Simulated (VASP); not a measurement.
As:

```
As
1.0
     1.88080    1.08588    3.51406
    -1.88080    1.08588    3.51406
     0.00000   -2.17176    3.51406
As
2
Cartesian
  0.0000 0.0000 2.3825
  0.0000 0.0000 8.1597
```

Base run:

| Item | Value |
| --- | --- |
| Program | VASP 6.6.1 |
| Functional | r2SCAN0 |
| Potentials or basis | VASP PAW PBE potentials, release 64 (As) |
| Cutoff | 520 eV |
| k mesh | 5 × 5 × 5 |
| Occupations | fermi-dirac, width 0.05 eV |
| Spin | no spin polarisation |

Its results: pressure -0.7 GPa; largest force 0.216 eV/Å.

The run is repeated on the same cell with these changes: functional from r2SCAN0 to r2SCAN-based global hybrid with 15 % exact exchange; share of exact exchange from 0.25 to 0.15. What comes out?

Pressure 0.2 GPa; largest force 0.121 eV/Å.

Caveats: the PAW data sets were made with another functional, which shifts forces and pressure a little.

Run times: of two timed runs behind this (inputs of 2 atoms), the shorter took 8.7 min of wall time and the longer 16 min, on one MPI rank of Intel Xeon 6975P-C (Granite Rapids) or Intel Xeon Platinum 8259CL (Skylake/Cascade Lake). The hosts were shared with other jobs.
